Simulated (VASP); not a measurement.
# Te2W in VASP: single point with PBEsol+D4

Aim: the single point of Te2W with PBEsol+D4.

Program: VASP 6.6.1. These are calculated values, not measurements. Logs are shortened: lines on timing, memory, paths and dates and some standing lists are left out, and cuts for length are marked.

**1. The cell of the first run**

The cell holds a slab with vacuum, 12 atoms: a = 6.910 Å, b = 6.910 Å, c = 22.520 Å, α = 90.00°, β = 90.00°, γ = 120.00°.

**2. Single point, PBEsol+D4**

Contents of INCAR:

```
PREC = Accurate
ENCUT = 400
EDIFF = 1E-6
ISMEAR = 0
SIGMA = 0.04
LREAL = False
LASPH = True
NELM = 120
ALGO = Normal
ISIF = 2
LWAVE = False
LCHARG = False
LDIPOL = True
IDIPOL = 3
DIPOL = 0.5 0.5 0.414
GGA = PS
IVDW = 13
NBANDS = 64
GGA_COMPAT = False
NELMDL = -8
```

Contents of KPOINTS:

```
regular mesh
0
Gamma
  6 6 1
```

Contents of POSCAR:

```
Te2W
1.0
    6.9098316201      0.0000000000      0.0000000000
   -3.4549158100      5.9840896770      0.0000000000
    0.0000000000      0.0000000000     22.5200000000
Te W
8 4
Direct
    0.3333330000      0.1666670000      0.3333084479
    0.3339517865      0.6668816617      0.3334261717
    0.8328109538      0.1680084286      0.3333514761
    0.8339390169      0.6685384804      0.3337883838
    0.3323548110      0.1673124272      0.4953781441
    0.3341316842      0.6663947548      0.4956375184
    0.8326573735      0.1690606404      0.4962096389
    0.8338336697      0.6681182691      0.4949405688
    0.1655763520      0.3330464100      0.4142681164
    0.1686424192      0.8340063207      0.4144199895
    0.6655621259      0.3341506779      0.4143546032
    0.6668918987      0.8359554158      0.4145778088
```

Potentials or basis: VASP PAW PBE potentials, release 64 (Te, W_sv).

On the command line:

```sh
> cat potpaw_PBE.64/Te/POTCAR potpaw_PBE.64/W_sv/POTCAR > POTCAR
> mpirun -np 1 vasp_std > vasp.out
```

OUTCAR:

```text
PREC = Accurate
   ENCUT = 400
   EDIFF = 1E-6
   ISMEAR = 0
   LREAL = False
   LASPH = True
   NELM = 120
   ISIF = 2
   GGA = PS
   IVDW = 13
   NELMDL = -8

 ion  position               nearest neighbor table
   1  0.333  0.167  0.333-  11 2.70  10 2.70   9 2.71   4 3.45   3 3.45   2 3.45   2 3.46   3 3.46
                             4 3.46   5 3.65
   2  0.334  0.667  0.333-  10 2.70   9 2.70  12 2.70   4 3.45   1 3.45   3 3.45   3 3.45   1 3.46
                             4 3.46   6 3.65
   3  0.833  0.168  0.333-   9 2.70  12 2.70  11 2.70   1 3.45   4 3.45   2 3.45   2 3.45   4 3.46
                             1 3.46   7 3.67
   4  0.834  0.669  0.334-  11 2.70  10 2.70  12 2.70   1 3.45   2 3.45   3 3.45   3 3.46   2 3.46
                             1 3.46   8 3.63
   5  0.332  0.167  0.495-   9 2.70  10 2.70  11 2.70   6 3.44   8 3.45   7 3.45   7 3.46   8 3.46
                             6 3.47   1 3.65
   6  0.334  0.666  0.496-  12 2.70  10 2.71   9 2.71   5 3.44   8 3.45   7 3.45   7 3.46   8 3.46
                             5 3.47   2 3.65
   7  0.833  0.169  0.496-  11 2.71  12 2.71   9 2.72   8 3.44   6 3.45   5 3.45   5 3.46   6 3.46
                             8 3.47   3 3.67
   8  0.834  0.668  0.495-  11 2.70  12 2.70  10 2.70   7 3.44   6 3.45   5 3.45   5 3.46   6 3.46
                             7 3.47   4 3.63
   9  0.166  0.333  0.414-   3 2.70   5 2.70   2 2.70   1 2.71   6 2.71   7 2.72  12 3.44  10 3.45
                            11 3.45  11 3.46  10 3.46  12 3.47
  10  0.169  0.834  0.414-   2 2.70   1 2.70   8 2.70   5 2.70   4 2.70   6 2.71  12 3.44  11 3.44
                             9 3.45   9 3.46  11 3.47  12 3.47
  11  0.666  0.334  0.414-   1 2.70   8 2.70   4 2.70   5 2.70   3 2.70   7 2.71  10 3.44  12 3.45
                             9 3.45   9 3.46  12 3.46  10 3.47
  12  0.667  0.836  0.415-   8 2.70   3 2.70   6 2.70   2 2.70   4 2.70   7 2.71  10 3.44   9 3.44
                            11 3.45  11 3.46   9 3.47  10 3.47

  LATTYP: Found a hexagonal cell.
 ALAT       =     6.9098316201
 C/A-ratio  =     3.2591242795

  Lattice vectors:

 A1 = (   6.9098316201,   0.0000000000,   0.0000000000)
 A2 = (  -3.4549158100,   5.9840896770,   0.0000000000)
 A3 = (   0.0000000000,   0.0000000000,  22.5200000000)

Analysis of symmetry for initial positions (statically):
=====================================================================
 Subroutine PRICEL returns:
 Original cell was already a primitive cell.

 Routine SETGRP: Setting up the symmetry group for a
 hexagonal supercell.

 Subroutine GETGRP returns: Found  1 space group operations
 (whereof  1 operations were pure point group operations)
 out of a pool of 24 trial point group operations.

The static configuration has the point symmetry C_1 .

Analysis of symmetry for dynamics (positions and initial velocities):
=====================================================================
 Subroutine PRICEL returns:
 Original cell was already a primitive cell.

 Routine SETGRP: Setting up the symmetry group for a
 hexagonal supercell.

 Subroutine GETGRP returns: Found  1 space group operations
 (whereof  1 operations were pure point group operations)
 out of a pool of 24 trial point group operations.

The dynamic configuration has the point symmetry C_1 .

 Subroutine INISYM returns: Found  1 space group operations
 (whereof  1 operations are pure point group operations),
 and found     1 'primitive' translations

----------------------------------------------------------------------------------------

                                     Primitive cell

  volume of cell :     931.1807

  direct lattice vectors                    reciprocal lattice vectors
     6.909831620  0.000000000  0.000000000     0.144721327  0.083554898  0.000000000
    -3.454915810  5.984089677  0.000000000     0.000000000  0.167109795  0.000000000
     0.000000000  0.000000000 22.520000000     0.000000000  0.000000000  0.044404973

  length of vectors
     6.909831620  6.909831584 22.520000000     0.167109794  0.167109795  0.044404973

  position of ions in fractional coordinates (direct lattice)
     0.333333000  0.166667000  0.333308448
     0.333951787  0.666881662  0.333426172
     0.832810954  0.168008429  0.333351476
     0.833939017  0.668538480  0.333788384
     0.332354811  0.167312427  0.495378144
     0.334131684  0.666394755  0.495637518
     0.832657373  0.169060640  0.496209639
     0.833833670  0.668118269  0.494940569
     0.165576352  0.333046410  0.414268116
     0.168642419  0.834006321  0.414419989
     0.665562126  0.334150678  0.414354603
[... 42 lines left out ...]

 Following reciprocal coordinates:
            Coordinates               Weight
  0.000000  0.000000  0.000000      1.000000
  0.166667  0.000000  0.000000      2.000000
  0.000000  0.166667  0.000000      2.000000
 -0.166667  0.166667  0.000000      2.000000
  0.333333  0.000000  0.000000      2.000000
  0.000000  0.333333  0.000000      2.000000
[... 12 lines left out ...]
  0.500000 -0.166667  0.000000      2.000000
  0.333333  0.333333  0.000000      2.000000
   k-points           NKPTS =     20   k-points in BZ     NKDIM =     20   number of bands    NBANDS=     64
   number of dos      NEDOS =    301   number of ions     NIONS =     12
   total plane-waves  NPLWV = 345600
   dimension x,y,z NGX =    48 NGY =   48 NGZ =  150
   dimension x,y,z NGXF=    96 NGYF=   96 NGZF=  300
   ions per type =               8   4
   NGX,Y,Z   is equivalent  to a cutoff of  11.55, 11.55, 11.07 a.u.
   NGXF,Y,Z  is equivalent  to a cutoff of  23.10, 23.10, 22.15 a.u.
 SYSTEM =  unknown system
   PREC   = accura    normal or accurate (medium, high low for compatibility)
   ISTART =      0    job   : 0-new  1-cont  2-samecut
   ICHARG =      2    charge: 1-file 2-atom 10-const
   ISPIN  =      1    spin polarized calculation?
   LNONCOLLINEAR =      F non collinear calculations
   LSORBIT =      F    spin-orbit coupling
   LASPH  =      T    aspherical Exc in radial PAW
   ENCUT  =  400.0 eV  29.40 Ry    5.42 a.u.  11.27 11.27 36.72*2*pi/ulx,y,z
   NELM   =    120;   NELMIN=  2; NELMDL= -8     # of ELM steps
   EDIFF  = 0.1E-05   stopping-criterion for ELM
   LREAL  =      F    real-space projection
   EDIFFG = 0.1E-04   stopping-criterion for IOM
   NSW    =      0    number of steps for IOM
   IBRION =     -1    ionic relax: 0-MD 1-quasi-New 2-CG
   NFREE  =      0    steps in history (QN), initial steepest desc. (CG)
   ISIF   =      2    stress and relaxation
   ISYM   =      2    0-nonsym 1-usesym 2-fastsym
   POTIM  = 0.5000    time-step for ionic-motion
   TEBEG  =    0.0;   TEEND  =   0.0 temperature during run
   PSTRESS=    0.0 pullay stress
   NELECT =     104.0000    total number of electrons
   NUPDOWN=      -1.0000    fix difference up-down
   EMIN   =  10.00;   EMAX   =-10.00  energy-range for DOS
   EFERMI =   0.00;   METHOD = LEGACY
   ISMEAR =     0;   SIGMA  =   0.04  broadening in eV -4-tet -1-fermi 0-gaus
   EFERMI_NEDOS =   21; number of points for ismear=-14 and -15
   IALGO  =     38    algorithm
   IMIX   =      4    mixing-type and parameters
     AMIX     =   0.40;   BMIX     =  1.00
     AMIX_MAG =   1.60;   BMIX_MAG =  1.00
  volume/ion in A,a.u.               =      77.60       523.66
  Fermi-wavevector in a.u.,A,eV,Ry     =   0.788390  1.489842  8.456828  0.621559
  Thomas-Fermi vector in A             =   1.893322
   LORBIT       =      0    0 simple, 1 ext, 2 COOP (PROOUT), +10 PAW based schemes
   GGA     = PS    functional components
   LHFCALC =     F    Hartree Fock is set to
   AEXX    =    0.0000 exact exchange contribution
   IVDW    =    13    specifies the selected vdW correction
   LEPSILON=     F    determine dielectric tensor
   LRPA    =     F    only Hartree local field effects (RPA)
 non-spin polarized calculation
 Gauss-broadening in eV      SIGMA  =   0.04
  energy-cutoff  :      400.00
  volume of cell :      931.18
 maximum number of plane-waves:     16959
 NGX is ok and might be reduce to    48
   NGX = 23   NGY = 23   NGZ = 73

 dipolmoment           0.000000      0.000000      0.000018 electrons x Angstroem

 number of electron     104.0000006 magnetization

 dipolmoment           0.000000      0.000000     -0.001280 electrons x Angstroem

 Free energy of the ion-electron system (eV)
  ---------------------------------------------------
  ext. energy  EPLUGINS =         0.00000000
  ---------------------------------------------------
  free energy    TOTEN  =       -84.09700639 eV

  energy without entropy =      -84.09700639  energy(sigma->0) =      -84.09700639

 E-fermi :  -0.3534     XC(G=0):  -3.8501

 val. band max:       -0.6941823501   @ k =   0.3333   0.3333   0.0000
 cond. band min:       0.6066561710   @ k =   0.3333   0.3333   0.0000
 fundamental gap:      1.3008385211
 Fermi energy:        -0.3534071953

 k-point     1 :       0.0000    0.0000    0.0000
  band No.  band energies     occupation
      1     -74.4830      2.00000
      2     -74.4780      2.00000
      3     -74.4755      2.00000
      4     -74.4737      2.00000
      5     -38.7765      2.00000
      6     -38.7761      2.00000
[... 1329 lines left out ...]
     63       1.6015      0.00000
     64       2.3938      0.00000

------------------------ aborting loop because EDIFF is reached ----------------------------------------

 vacuum level on the upper side and lower side of the slab       (xc-potential included)        -0.011        -0.004

  DFT-D4 for vdW energy calculation

  Edisp (eV):   -2.79781

  FORCE on cell =-STRESS in cart. coord.  units (eV):
  Direction    XX          YY          ZZ          XY          YZ          ZX
  --------------------------------------------------------------------------------------
  -------------------------------------------------------------------------------------
  Total       1.08706     1.08861     0.18105     0.01116    -0.06211     0.12952
  in kB       1.87038     1.87305     0.31152     0.01920    -0.10686     0.22285
  external pressure =        1.35 kB  Pullay stress =        0.00 kB

 VOLUME and BASIS-vectors are now :
 -----------------------------------------------------------------------------
  energy-cutoff  :      400.00
  volume of cell :      931.18
      direct lattice vectors                 reciprocal lattice vectors
     6.909831620  0.000000000  0.000000000     0.144721327  0.083554898  0.000000000
    -3.454915810  5.984089677  0.000000000     0.000000000  0.167109795  0.000000000
     0.000000000  0.000000000 22.520000000     0.000000000  0.000000000  0.044404973

 POSITION                                       TOTAL-FORCE (eV/Angst)
 -----------------------------------------------------------------------------------
      1.72745      0.99735      7.50611        -0.044660      0.020017     -0.041930
      0.00353      3.99068      7.50876         0.009650     -0.006145     -0.046187
      5.17413      1.00538      7.50708        -0.004939      0.002135     -0.045030
      3.45263      4.00059      7.51691        -0.004605      0.000600     -0.053277
      1.71847      1.00121     11.15592         0.029871     -0.016660      0.041276
      0.00646      3.98777     11.16176        -0.048652      0.010554     -0.014614
      5.16943      1.01167     11.17464         0.035275     -0.027453     -0.155170
      3.45336      3.99808     11.14606         0.009674      0.016653      0.093482
     -0.00654      1.99298      9.32932        -0.022874      0.034234      0.107998
     -1.71613      4.99077      9.33274        -0.058311      0.003575      0.034855
      3.44446      1.99959      9.33127         0.090048     -0.043667      0.065011
      1.71996      5.00243      9.33629         0.009523      0.006158      0.013587
 -----------------------------------------------------------------------------------
    total drift:                               -0.000187      0.000220      0.002136

  FREE ENERGIE OF THE ION-ELECTRON SYSTEM (eV)
  ---------------------------------------------------
  free  energy   TOTEN  =       -86.8948165794 eV

  energy  without entropy=      -86.8948165794  energy(sigma->0) =      -86.89481658

 vacuum level on the upper side and lower side of the slab         3.969         3.979
```

It took 30 min on 1 thread of Intel Xeon 6975P-C (Granite Rapids), shared host; peak memory 1.1 GiB.

What came out:

- Free energy: -86.8948 eV
- Largest force: 0.161 eV/Å
- Band gap on the k mesh: 1.30 eV
- Dispersion energy per atom: -0.233 eV

Forces in eV/Å, atoms in the order of the input:
```
Te  -0.045  0.020 -0.042
Te   0.010 -0.006 -0.046
Te  -0.005  0.002 -0.045
Te  -0.005  0.001 -0.053
Te   0.030 -0.017  0.041
Te  -0.049  0.011 -0.015
Te   0.035 -0.027 -0.155
Te   0.010  0.017  0.093
W   -0.023  0.034  0.108
W   -0.058  0.004  0.035
W    0.090 -0.044  0.065
W    0.010  0.006  0.014
```

Caveat: the PAW data sets were made with another functional, which shifts forces and pressure a little; spin-orbit coupling is left out, which moves the levels of the heavy elements.
